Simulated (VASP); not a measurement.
Crystal: Ti.

```
CELL_PARAMETERS angstrom
0.00000 2.05648 2.05648
2.05648 0.00000 2.05648
2.05648 2.05648 0.00000
ATOMIC_POSITIONS crystal
Ti 0.00000 0.00000 0.00000
```

Base run:

- Program: VASP 6.6.1
- Functional: r2SCAN
- Potentials or basis: VASP PAW PBE potentials, release 64 (Ti_sv)
- Cutoff: 440 eV
- k mesh: 14 × 14 × 14
- Occupations: fermi-dirac, width 0.05 eV
- Spin: no spin polarisation

Its results: band gap on the k mesh zero (band 6 reaches 9.21 eV, above the bottom of band 7 at 7.86 eV); pressure -0.1 GPa.

Problem. After a change of settings the same cell gave: band gap on the k mesh zero (band 6 reaches 8.96 eV, above the bottom of band 7 at 7.68 eV); pressure -5.3 GPa. Which change was it?
A. functional from r2SCAN to PBEsol; cutoff from 440 eV to 400 eV
B. cutoff from 440 eV to 550 eV; further incar settings from ALGO = Normal; EDIFF = 1e-08; NBANDS = 12 to ALGO = Normal; EDIFF = 1e-06; NBANDS = 12
C. functional from r2SCAN to PBE; cutoff from 440 eV to 500 eV; further incar settings from ALGO = Normal; EDIFF = 1e-08; NBANDS = 12 to ALGO = Normal; EDIFF = 1e-06; NBANDS = 12
D. functional from r2SCAN to LDA; potentials or basis from VASP PAW PBE potentials, release 64 (Ti_sv) to VASP PAW LDA potentials, release 64 (Ti_sv); cutoff from 440 eV to 400 eV

Solution. A.

Caveats: the PAW data sets were made with another functional, which shifts forces and pressure a little.

Cost: 6 timed runs behind this needed 13 to 50 s of wall time each (median 24 s), on one MPI rank of Intel Xeon 6975P-C or Intel Xeon 8259CL. Among them: PBE single point, 13 s; PBEsol single point, 35 s; r2SCAN single point, 49 s. Launch command: `mpirun -np 1 vasp_std > vasp.out`. This isn't a like-for-like benchmark. The hosts were shared, so the times are rough.
